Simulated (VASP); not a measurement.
# CmAs (R-3m) in VASP: single point with PBEsol

Aim: the single point of CmAs with PBEsol.

All numbers are computed with VASP 6.6.1; they aren't measurements. Logs are shortened: lines on timing, memory, paths and dates and some standing lists are left out, and cuts for length are marked.

## Step 1: The cell of the first run

The typed cell holds 2 atoms: a = 4.114 Å, b = 4.114 Å, c = 4.114 Å, α = 60.02°, β = 60.02°, γ = 60.02°.

## Step 2: Single point, PBEsol, collinear spin

File INCAR:

```
ALGO = Normal
EDIFF = 1E-6
ENCUT = 520
GGA = PS
ISIF = 2
ISMEAR = 0
ISPIN = 2
LASPH = T
LCHARG = F
LMAXMIX = 6
LORBIT = 11
LREAL = F
LWAVE = F
MAGMOM = 7.31 0
NBANDS = 22
NELM = 150
PREC = Accurate
SIGMA = 0.05
```

File KPOINTS:

```
k-points
0
Gamma
  10 10 10
```

File POSCAR:

```
CmAs
1.0
    2.0573746434      1.1878258042      3.3581816590
   -2.0573746434      1.1878258042      3.3581816590
    0.0000000000     -2.3756516084      3.3581816590
Cm As
1 1
Direct
    0.5000000000      0.5000000000      0.5000000000
    0.0000000000      0.0000000000      0.0000000000
```

Potentials or basis: VASP PAW PBE potentials, release 64 (Cm, As).

Launch:

```console
$ cat potpaw_PBE.64/Cm/POTCAR potpaw_PBE.64/As/POTCAR > POTCAR
$ mpirun -np 1 vasp_std > vasp.out
```

OUTCAR:

```text
EDIFF = 1E-6
   ENCUT = 520
   GGA = PS
   ISIF = 2
   ISMEAR = 0
   ISPIN = 2
   LASPH = T
   LORBIT = 11
   LREAL = F
   NELM = 150
   PREC = Accurate

 ion  position               nearest neighbor table
   1  0.500  0.500  0.500-   2 2.91   2 2.91   2 2.91   2 2.91   2 2.91   2 2.91
   2  0.000  0.000  0.000-   1 2.91   1 2.91   1 2.91   1 2.91   1 2.91   1 2.91

  LATTYP: Found a trigonal (rhomboedric) cell.
 ALAT       =     4.1135270291
 COS(alpha) =     0.4997028245

  Lattice vectors:

 A1 = (   2.0573746434,   1.1878258042,   3.3581816590)
 A2 = (  -2.0573746434,   1.1878258042,   3.3581816590)
 A3 = (   0.0000000000,  -2.3756516084,   3.3581816590)

Analysis of symmetry for initial positions (statically):
=====================================================================
 Subroutine PRICEL returns:
 Original cell was already a primitive cell.

 Routine SETGRP: Setting up the symmetry group for a
 trigonal (rhombohedral) supercell.

 Subroutine GETGRP returns: Found 12 space group operations
 (whereof 12 operations were pure point group operations)
 out of a pool of 12 trial point group operations.

The static configuration has the point symmetry D_3d.

Analysis of symmetry for dynamics (positions and initial velocities):
=====================================================================
 Subroutine PRICEL returns:
 Original cell was already a primitive cell.

 Routine SETGRP: Setting up the symmetry group for a
 trigonal (rhombohedral) supercell.

 Subroutine GETGRP returns: Found 12 space group operations
 (whereof 12 operations were pure point group operations)
 out of a pool of 12 trial point group operations.

The dynamic configuration has the point symmetry D_3d.

Analysis of structural, dynamic, and magnetic symmetry:
=====================================================================
 Subroutine PRICEL returns:
 Original cell was already a primitive cell.

 Routine SETGRP: Setting up the symmetry group for a
 trigonal (rhombohedral) supercell.

 Subroutine GETGRP returns: Found 12 space group operations
 (whereof 12 operations were pure point group operations)
 out of a pool of 12 trial point group operations.

The overall configuration has the point symmetry D_3d.

 Subroutine INISYM returns: Found 12 space group operations
 (whereof 12 operations are pure point group operations),
 and found     1 'primitive' translations

----------------------------------------------------------------------------------------

                                     Primitive cell

  volume of cell :      49.2404

  direct lattice vectors                    reciprocal lattice vectors
     2.057374643  1.187825804  3.358181659     0.243028173  0.140312381  0.099260066
    -2.057374643  1.187825804  3.358181659    -0.243028173  0.140312381  0.099260066
     0.000000000 -2.375651608  3.358181659     0.000000000 -0.280624762  0.099260066

  length of vectors
     4.113527029  4.113527029  4.113527029     0.297662254  0.297662254  0.297662254

  position of ions in fractional coordinates (direct lattice)
     0.500000000  0.500000000  0.500000000
     0.000000000  0.000000000  0.000000000

  ion indices of the primitive-cell ions
   primitive index   ion index
                 1           1
                 2           2

----------------------------------------------------------------------------------------

 KPOINTS: k-points

Automatic generation of k-mesh.
 Grid dimensions read from file:
 generate k-points for:   10   10   10

 Generating k-lattice:

  Cartesian coordinates                     Fractional coordinates (reciprocal lattice)
     0.024302817  0.014031238  0.009926007     0.100000000 -0.000000000 -0.000000000
    -0.024302817  0.014031238  0.009926007    -0.000000000  0.100000000 -0.000000000
     0.000000000 -0.028062476  0.009926007    -0.000000000 -0.000000000  0.100000000

  Length of vectors
     0.029766225  0.029766225  0.029766225

  Shift w.r.t. Gamma in fractional coordinates (k-lattice)
     0.000000000  0.000000000  0.000000000

 Subroutine IBZKPT returns following result:
 ===========================================

 Found    116 irreducible k-points:

 Following reciprocal coordinates:
            Coordinates               Weight
  0.000000  0.000000  0.000000      1.000000
  0.100000 -0.000000  0.000000      6.000000
  0.200000 -0.000000  0.000000      6.000000
  0.300000 -0.000000 -0.000000      6.000000
  0.400000 -0.000000 -0.000000      6.000000
  0.500000 -0.000000  0.000000      3.000000
[... 16 lines left out ...]
  0.300000  0.300000 -0.000000      6.000000
  0.400000  0.300000  0.000000     12.000000
 [... further k-points ...]
   k-points           NKPTS =    116   k-points in BZ     NKDIM =    116   number of bands    NBANDS=     22
   number of dos      NEDOS =    301   number of ions     NIONS =      2
   total plane-waves  NPLWV =  32768
   dimension x,y,z NGX =    32 NGY =   32 NGZ =   32
   dimension x,y,z NGXF=    64 NGYF=   64 NGZF=   64
   ions per type =               1   1
   NGX,Y,Z   is equivalent  to a cutoff of  12.93, 12.93, 12.93 a.u.
   NGXF,Y,Z  is equivalent  to a cutoff of  25.87, 25.87, 25.87 a.u.
 SYSTEM =  unknown system
   PREC   = accura    normal or accurate (medium, high low for compatibility)
   ISTART =      0    job   : 0-new  1-cont  2-samecut
   ICHARG =      2    charge: 1-file 2-atom 10-const
   ISPIN  =      2    spin polarized calculation?
   LNONCOLLINEAR =      F non collinear calculations
   LSORBIT =      F    spin-orbit coupling
   LASPH  =      T    aspherical Exc in radial PAW
   ENCUT  =  520.0 eV  38.22 Ry    6.18 a.u.   7.65  7.65  7.65*2*pi/ulx,y,z
   NELM   =    150;   NELMIN=  2; NELMDL= -5     # of ELM steps
   EDIFF  = 0.1E-05   stopping-criterion for ELM
   LREAL  =      F    real-space projection
   EDIFFG = 0.1E-04   stopping-criterion for IOM
   NSW    =      0    number of steps for IOM
   IBRION =     -1    ionic relax: 0-MD 1-quasi-New 2-CG
   NFREE  =      0    steps in history (QN), initial steepest desc. (CG)
   ISIF   =      2    stress and relaxation
   ISYM   =      2    0-nonsym 1-usesym 2-fastsym
   POTIM  = 0.5000    time-step for ionic-motion
   TEBEG  =    0.0;   TEEND  =   0.0 temperature during run
   PSTRESS=    0.0 pullay stress
   NELECT =      23.0000    total number of electrons
   NUPDOWN=      -1.0000    fix difference up-down
   EMIN   =  10.00;   EMAX   =-10.00  energy-range for DOS
[... 5 lines left out ...]
     AMIX     =   0.40;   BMIX     =  1.00
     AMIX_MAG =   1.60;   BMIX_MAG =  1.00
  volume/ion in A,a.u.               =      24.62       166.15
  Fermi-wavevector in a.u.,A,eV,Ry     =   1.270214  2.400357 21.952235  1.613444
  Thomas-Fermi vector in A             =   2.403213
   LORBIT       =     11    0 simple, 1 ext, 2 COOP (PROOUT), +10 PAW based schemes
   GGA     = PS    functional components
   LHFCALC =     F    Hartree Fock is set to
   AEXX    =    0.0000 exact exchange contribution
   IVDW    =     0    specifies the selected vdW correction
   LEPSILON=     F    determine dielectric tensor
   LRPA    =     F    only Hartree local field effects (RPA)
 spin polarized calculation
 Gauss-broadening in eV      SIGMA  =   0.05
  energy-cutoff  :      520.00
  volume of cell :       49.24
 maximum number of plane-waves:      1363
   NGX = 15   NGY = 15   NGZ = 15

 number of electron      22.9999999 magnetization       6.9294450

 Free energy of the ion-electron system (eV)
  ---------------------------------------------------
  ext. energy  EPLUGINS =         0.00000000
  ---------------------------------------------------
  free energy    TOTEN  =       -25.87998411 eV

  energy without entropy =      -25.87961449  energy(sigma->0) =      -25.87979930

 E-fermi :   7.7887     XC(G=0): -10.8990

 val. band max:        7.7633533455   @ k =   0.2000   0.2000   0.0000
 cond. band min:       7.8040919056   @ k =   0.3000   0.3000  -0.0000
 fundamental gap:      0.0407385601
 Fermi energy:         7.7886674563

 spin component 1

 k-point     1 :       0.0000    0.0000    0.0000
  band No.  band energies     occupation
      1     -43.9852      1.00000
      2     -13.6990      1.00000
      3     -13.6990      1.00000
      4     -13.6987      1.00000
      5      -3.6202      1.00000
      6       4.7693      1.00000
[... 14 lines left out ...]
     21      10.5168      0.00000
     22      15.6198      0.00000
[... 552 lines left out ...]
  band No.  band energies     occupation
      1     -43.9774      1.00000
      2     -13.9683      1.00000
      3     -13.8053      1.00000
      4     -13.7940      1.00000
      5      -2.4975      1.00000
      6       4.3547      1.00000
[... 14 lines left out ...]
     21      14.5208      0.00000
     22      17.8649      0.00000

 [... further k-points ...]

 spin component 2

 k-point     1 :       0.0000    0.0000    0.0000
  band No.  band energies     occupation
      1     -40.3634      1.00000
      2     -11.0461      1.00000
      3     -11.0461      1.00000
      4     -11.0457      1.00000
      5      -3.5365      1.00000
      6       6.9781      1.00000
[... 14 lines left out ...]
     21      11.0396      0.00000
     22      16.3993      0.00000
[... 552 lines left out ...]
  band No.  band energies     occupation
      1     -40.3527      1.00000
      2     -11.4235      1.00000
      3     -11.1892      1.00000
      4     -11.1732      1.00000
      5      -2.4361      1.00000
      6       4.8421      1.00000
[... 14 lines left out ...]
     21      15.5595      0.00000
     22      18.5549      0.00000

 [... further k-points ...]

------------------------ aborting loop because EDIFF is reached ----------------------------------------

  FORCE on cell =-STRESS in cart. coord.  units (eV):
  Direction    XX          YY          ZZ          XY          YZ          ZX
  --------------------------------------------------------------------------------------
  -------------------------------------------------------------------------------------
  Total       -0.1449267     -0.1449267     -0.1367598      0.0000000     -0.0000000     -0.0000000
  in kB       -4.7156034     -4.7156034     -4.4498711      0.0000000     -0.0000000     -0.0000000
  external PRESSURE =      -4.6270260 kB  Pullay stress =       0.0000000 kB

 VOLUME and BASIS-vectors are now :
 -----------------------------------------------------------------------------
  energy-cutoff  :      520.00
  volume of cell :       49.24
      direct lattice vectors                 reciprocal lattice vectors
     2.057374643  1.187825804  3.358181659     0.243028173  0.140312381  0.099260066
    -2.057374643  1.187825804  3.358181659    -0.243028173  0.140312381  0.099260066
     0.000000000 -2.375651608  3.358181659     0.000000000 -0.280624762  0.099260066

 POSITION                                       TOTAL-FORCE (eV/Angst)
 -----------------------------------------------------------------------------------
      0.00000      0.00000      5.03727         0.000000     -0.000000     -0.000000
      0.00000      0.00000      0.00000        -0.000000      0.000000      0.000000
 -----------------------------------------------------------------------------------
    total drift:                               -0.000000      0.000000     -0.000000

  FREE ENERGIE OF THE ION-ELECTRON SYSTEM (eV)
  ---------------------------------------------------
  free  energy   TOTEN  =       -25.8799841141 eV

  energy  without entropy=      -25.8796144907  energy(sigma->0) =      -25.87979930

 total charge

# of ion       s       p       d       f       tot
--------------------------------------------------
    1        2.159   6.236   0.798   6.972  16.165
    2        1.214   1.643   0.023   0.000   2.880
--------------------------------------------------
tot          3.373   7.879   0.821   6.972  19.045

 magnetization (x)

# of ion       s       p       d       f       tot
--------------------------------------------------
    1        0.017  -0.100   0.165   6.626   6.708
    2       -0.012  -0.090   0.010   0.000  -0.091
--------------------------------------------------
tot          0.006  -0.190   0.176   6.626   6.617
```

It took 3.8 min on 1 thread of AMD EPYC 9R14 (Zen 4), shared host; peak memory 0.35 GiB.

Results:

* Free energy: -25.8800 eV
* Pressure: -0.5 GPa
* Net moment: 6.93 μB per cell
* Site moments: Cm +6.71; As -0.09 μB
* Valence electrons inside the program's atomic spheres: Cm 16.16; As 2.88

Caveat: the magnetic or orbital state may not be the lowest; the PAW data sets were made with another functional, which shifts forces and pressure a little; spin-orbit coupling is left out, which moves the levels of the heavy elements.
